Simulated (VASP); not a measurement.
# F (C2/m) in VASP: single point with PBEsol

Aim: the single point of F with PBEsol.

Everything below comes from runs of VASP 6.6.1. Logs are shortened: lines on timing, memory, paths and dates and some standing lists are left out, and cuts for length are marked.

### 1 The cell of the first run

The structure is monoclinic, space group C2/m (No. 12). The conventional cell has a = 5.500 Å, b = 3.280 Å, c = 7.284 Å, α = 90.00°, β = 102.17°, γ = 90.00°. F (site symmetry m) has 1 F at 1.45 Å within 1.9 Å. Within 1.9 Å of F (site symmetry m) lie 1 F at 1.44 Å.

### 2 Single point, PBEsol

File INCAR:

```
ALGO = Normal ; EDIFF = 1E-6
ENCUT = 520 ; GGA = PS
ISIF = 2 ; ISMEAR = 0
LASPH = T ; LCHARG = F
LREAL = F ; LWAVE = F
NBANDS = 22 ; NELM = 80
PREC = Accurate ; SIGMA = 0.1
```

File KPOINTS:

```
k-points
0
Gamma
  15 15 6
```

File POSCAR:

```
F
1.0
    2.7500000000     -1.6400000000      0.0000000000
    2.7500000000      1.6400000000      0.0000000000
   -1.5360119809      0.0000000000      7.1200165312
F
4
Direct
    0.4950000000      0.4950000000      0.4000000000
    0.5050000000      0.5050000000      0.6000000000
    0.9496000000      0.9496000000      0.9004000000
    0.0504000000      0.0504000000      0.0996000000
```

Potentials or basis: VASP PAW PBE potentials, release 64 (F).

The run is started by

```bash
> cat potpaw_PBE.64/F/POTCAR > POTCAR
> mpirun -np 1 vasp_std > vasp.out
```

OUTCAR:

```text
EDIFF = 1E-6
   ENCUT = 520
   GGA = PS
   ISIF = 2
   ISMEAR = 0
   LASPH = T
   LREAL = F
   NELM = 80
   PREC = Accurate

 ion  position               nearest neighbor table
   1  0.495  0.495  0.400-   2 1.45
   2  0.505  0.505  0.600-   1 1.45
   3  0.950  0.950  0.900-   4 1.44
   4  0.050  0.050  0.100-   3 1.44

  LATTYP: Found a base centered monoclinic cell.
 ALAT       =     5.5000000000
 B/A-ratio  =     0.5963636364
 C/A-ratio  =     1.3243300906
 COS(beta)  =    -0.2108801330

  Lattice vectors:

 A1 = (   2.7500000000,  -1.6400000000,   0.0000000000)
 A2 = (   2.7500000000,   1.6400000000,   0.0000000000)
 A3 = (  -1.5360119809,   0.0000000000,   7.1200165312)

Analysis of symmetry for initial positions (statically):
=====================================================================
 Subroutine PRICEL returns:
 Original cell was already a primitive cell.

 Routine SETGRP: Setting up the symmetry group for a
 base centered monoclinic supercell.

 Subroutine GETGRP returns: Found  4 space group operations
 (whereof  4 operations were pure point group operations)
 out of a pool of  4 trial point group operations.

The static configuration has the point symmetry C_2h.

Analysis of symmetry for dynamics (positions and initial velocities):
=====================================================================
 Subroutine PRICEL returns:
 Original cell was already a primitive cell.

 Routine SETGRP: Setting up the symmetry group for a
 base centered monoclinic supercell.

 Subroutine GETGRP returns: Found  4 space group operations
 (whereof  4 operations were pure point group operations)
 out of a pool of  4 trial point group operations.

The dynamic configuration has the point symmetry C_2h.

 Subroutine INISYM returns: Found  4 space group operations
 (whereof  4 operations are pure point group operations),
 and found     1 'primitive' translations

----------------------------------------------------------------------------------------

                                     Primitive cell

  volume of cell :      64.2225

  direct lattice vectors                    reciprocal lattice vectors
     2.750000000 -1.640000000  0.000000000     0.181818182 -0.304878049  0.039223913
     2.750000000  1.640000000  0.000000000     0.181818182  0.304878049  0.039223913
    -1.536011981  0.000000000  7.120016531     0.000000000  0.000000000  0.140449112

  length of vectors
     3.201890067  3.201890067  7.283815498     0.357137216  0.357137216  0.140449112

  position of ions in fractional coordinates (direct lattice)
     0.495000000  0.495000000  0.400000000
     0.505000000  0.505000000  0.600000000
     0.949600000  0.949600000  0.900400000
     0.050400000  0.050400000  0.099600000

  ion indices of the primitive-cell ions
   primitive index   ion index
                 1           1
                 2           2
                 3           3
                 4           4

----------------------------------------------------------------------------------------

 KPOINTS: k-points

Automatic generation of k-mesh.
 Grid dimensions read from file:
 generate k-points for:   15   15    6

 Generating k-lattice:

  Cartesian coordinates                     Fractional coordinates (reciprocal lattice)
     0.012121212 -0.020325203  0.002614928     0.066666667 -0.000000000  0.000000000
     0.012121212  0.020325203  0.002614928    -0.000000000  0.066666667  0.000000000
     0.000000000  0.000000000  0.023408185     0.000000000  0.000000000  0.166666667

  Length of vectors
     0.023809148  0.023809148  0.023408185

  Shift w.r.t. Gamma in fractional coordinates (k-lattice)
     0.000000000  0.000000000  0.000000000

 Subroutine IBZKPT returns following result:
 ===========================================

 Found    368 irreducible k-points:

 Following reciprocal coordinates:
            Coordinates               Weight
  0.000000  0.000000  0.000000      1.000000
  0.066667  0.000000  0.000000      4.000000
  0.133333 -0.000000  0.000000      4.000000
  0.200000 -0.000000  0.000000      4.000000
  0.266667 -0.000000  0.000000      4.000000
  0.333333 -0.000000 -0.000000      4.000000
[... 16 lines left out ...]
  0.133333  0.133333  0.000000      2.000000
  0.200000  0.133333  0.000000      4.000000
 [... further k-points ...]
   k-points           NKPTS =    368   k-points in BZ     NKDIM =    368   number of bands    NBANDS=     22
   number of dos      NEDOS =    301   number of ions     NIONS =      4
   total plane-waves  NPLWV =  31104
   dimension x,y,z NGX =    24 NGY =   24 NGZ =   54
   dimension x,y,z NGXF=    48 NGYF=   48 NGZF=  108
   ions per type =               4
   NGX,Y,Z   is equivalent  to a cutoff of  12.46, 12.46, 12.32 a.u.
   NGXF,Y,Z  is equivalent  to a cutoff of  24.92, 24.92, 24.65 a.u.
 SYSTEM =  unknown system
   PREC   = accura    normal or accurate (medium, high low for compatibility)
   ISTART =      0    job   : 0-new  1-cont  2-samecut
   ICHARG =      2    charge: 1-file 2-atom 10-const
   ISPIN  =      1    spin polarized calculation?
   LNONCOLLINEAR =      F non collinear calculations
   LSORBIT =      F    spin-orbit coupling
   LASPH  =      T    aspherical Exc in radial PAW
   ENCUT  =  520.0 eV  38.22 Ry    6.18 a.u.   5.95  5.95 13.54*2*pi/ulx,y,z
   NELM   =     80;   NELMIN=  2; NELMDL= -5     # of ELM steps
   EDIFF  = 0.1E-05   stopping-criterion for ELM
   LREAL  =      F    real-space projection
[... 7 lines left out ...]
   TEBEG  =    0.0;   TEEND  =   0.0 temperature during run
   PSTRESS=    0.0 pullay stress
   NELECT =      28.0000    total number of electrons
   NUPDOWN=      -1.0000    fix difference up-down
   EMIN   =  10.00;   EMAX   =-10.00  energy-range for DOS
   EFERMI =   0.00;   METHOD = LEGACY
   ISMEAR =     0;   SIGMA  =   0.10  broadening in eV -4-tet -1-fermi 0-gaus
   EFERMI_NEDOS =   21; number of points for ismear=-14 and -15
   IALGO  =     38    algorithm
   IMIX   =      4    mixing-type and parameters
     AMIX     =   0.40;   BMIX     =  1.00
     AMIX_MAG =   1.60;   BMIX_MAG =  1.00
  volume/ion in A,a.u.               =      16.06       108.35
  Fermi-wavevector in a.u.,A,eV,Ry     =   1.241362  2.345833 20.966289  1.540979
  Thomas-Fermi vector in A             =   2.375763
   LORBIT       =      0    0 simple, 1 ext, 2 COOP (PROOUT), +10 PAW based schemes
   GGA     = PS    functional components
   LHFCALC =     F    Hartree Fock is set to
   AEXX    =    0.0000 exact exchange contribution
   IVDW    =     0    specifies the selected vdW correction
   LEPSILON=     F    determine dielectric tensor
   LRPA    =     F    only Hartree local field effects (RPA)
 non-spin polarized calculation
 Gauss-broadening in eV      SIGMA  =   0.10
  energy-cutoff  :      520.00
  volume of cell :       64.22
 maximum number of plane-waves:      1750
   NGX = 11   NGY = 11   NGZ = 27

 number of electron      27.9999988 magnetization

 Free energy of the ion-electron system (eV)
  ---------------------------------------------------
  ext. energy  EPLUGINS =         0.00000000
  ---------------------------------------------------
  free energy    TOTEN  =        -7.75165507 eV

  energy without entropy =       -7.75165507  energy(sigma->0) =       -7.75165507

 E-fermi :  -4.6954     XC(G=0):  -7.6434

 val. band max:       -5.1715192902   @ k =   0.0000   0.0000   0.0000
 cond. band min:      -2.9661716810   @ k =   0.0000   0.0000   0.0000
 fundamental gap:      2.2053476092
 Fermi energy:        -4.6954278203

 k-point     1 :       0.0000    0.0000    0.0000
  band No.  band energies     occupation
      1     -29.7277      2.00000
      2     -29.5768      2.00000
      3     -23.9673      2.00000
      4     -23.6283      2.00000
      5     -11.7999      2.00000
      6     -10.9350      2.00000
[... 14 lines left out ...]
     21      13.7499      0.00000
     22      16.5931      0.00000

 k-point     2 :       0.0667    0.0000    0.0000
  band No.  band energies     occupation
      1     -29.7234      2.00000
      2     -29.5740      2.00000
      3     -23.9606      2.00000
      4     -23.6287      2.00000
      5     -11.7893      2.00000
      6     -10.9423      2.00000
[... 14 lines left out ...]
     21      13.9519      0.00000
     22      15.9467      0.00000

 k-point     3 :       0.1333   -0.0000    0.0000
  band No.  band energies     occupation
      1     -29.7100      2.00000
      2     -29.5660      2.00000
      3     -23.9409      2.00000
      4     -23.6307      2.00000
      5     -11.7581      2.00000
      6     -10.9643      2.00000
[... 14 lines left out ...]
     21      14.2415      0.00000
     22      14.6860      0.00000

 k-point     4 :       0.2000   -0.0000    0.0000
  band No.  band energies     occupation
      1     -29.6905      2.00000
      2     -29.5544      2.00000
      3     -23.9099      2.00000
      4     -23.6353      2.00000
      5     -11.7081      2.00000
      6     -11.0012      2.00000
[... 14 lines left out ...]
     21      13.5626      0.00000
     22      14.3294      0.00000

 k-point     5 :       0.2667   -0.0000    0.0000
  band No.  band energies     occupation
      1     -29.6675      2.00000
      2     -29.5412      2.00000
      3     -23.8711      2.00000
      4     -23.6437      2.00000
      5     -11.6419      2.00000
      6     -11.0530      2.00000
[... 417 lines left out ...]
 k-point    22 :      -0.0667    0.0667    0.0000
  band No.  band energies     occupation
      1     -29.7148      2.00000
      2     -29.5689      2.00000
      3     -23.9479      2.00000
      4     -23.6299      2.00000
      5     -11.7693      2.00000
      6     -10.9565      2.00000
[... 14 lines left out ...]
     21      13.9099      0.00000
     22      14.9651      0.00000

 k-point    23 :       0.1333    0.1333    0.0000
  band No.  band energies     occupation
      1     -29.7080      2.00000
      2     -29.5639      2.00000
      3     -23.9395      2.00000
      4     -23.6302      2.00000
      5     -11.7558      2.00000
      6     -10.9639      2.00000
[... 14 lines left out ...]
     21      14.5299      0.00000
     22      15.1909      0.00000

 k-point    24 :       0.2000    0.1333    0.0000
  band No.  band energies     occupation
      1     -29.6951      2.00000
      2     -29.5559      2.00000
      3     -23.9208      2.00000
      4     -23.6321      2.00000
      5     -11.7253      2.00000
      6     -10.9844      2.00000
[... 14 lines left out ...]
     21      14.2563      0.00000
     22      14.4752      0.00000

 [... further k-points ...]

------------------------ aborting loop because EDIFF is reached ----------------------------------------

  FORCE on cell =-STRESS in cart. coord.  units (eV):
  Direction    XX          YY          ZZ          XY          YZ          ZX
  --------------------------------------------------------------------------------------
  -------------------------------------------------------------------------------------
  Total       -0.1445439     -0.0875018     -2.9726070      0.0000000      0.0000000      0.0376527
  in kB       -3.6059750     -2.1829311    -74.1584327      0.0000000      0.0000000      0.9393320
  external PRESSURE =     -26.6491129 kB  Pullay stress =       0.0000000 kB

 VOLUME and BASIS-vectors are now :
 -----------------------------------------------------------------------------
  energy-cutoff  :      520.00
  volume of cell :       64.22
      direct lattice vectors                 reciprocal lattice vectors
     2.750000000 -1.640000000  0.000000000     0.181818182 -0.304878049  0.039223913
     2.750000000  1.640000000  0.000000000     0.181818182  0.304878049  0.039223913
    -1.536011981  0.000000000  7.120016531     0.000000000  0.000000000  0.140449112

 POSITION                                       TOTAL-FORCE (eV/Angst)
 -----------------------------------------------------------------------------------
      2.10810      0.00000      2.84801        -0.191251      0.000000      1.055984
      1.85589      0.00000      4.27201         0.191251      0.000000     -1.055984
      3.83977      0.00000      6.41086         0.147490      0.000000      0.888150
      0.12421      0.00000      0.70915        -0.147490      0.000000     -0.888150
 -----------------------------------------------------------------------------------
    total drift:                                0.000000     -0.000000      0.000000

  FREE ENERGIE OF THE ION-ELECTRON SYSTEM (eV)
  ---------------------------------------------------
  free  energy   TOTEN  =        -7.7516550693 eV

  energy  without entropy=       -7.7516550693  energy(sigma->0) =       -7.75165507
```

It took 3.5 min on 1 thread of Intel Xeon Platinum 8259CL at 2.50GHz (Skylake/Cascade Lake), shared host; peak memory 0.43 GiB.

What came out:

| Item | Value |
| --- | --- |
| Free energy | -7.7517 eV |
| Pressure | -2.7 GPa |
| Largest force | 1.073 eV/Å |
| Band gap on the k mesh | 2.21 eV |

Forces in eV/Å, atoms in the order of the input:
```
F   -0.191  0.000  1.056
F    0.191  0.000 -1.056
F    0.147  0.000  0.888
F   -0.147  0.000 -0.888
```

Stress tensor (GPa, compression positive):
```
-0.36  0.00  0.09
 0.00 -0.22  0.00
 0.09  0.00 -7.42
```

Caveat: the stress differs along the axes, from -7 to -0 GPa; the PAW data sets were made with another functional, which shifts forces and pressure a little. A k mesh can miss the band edges.
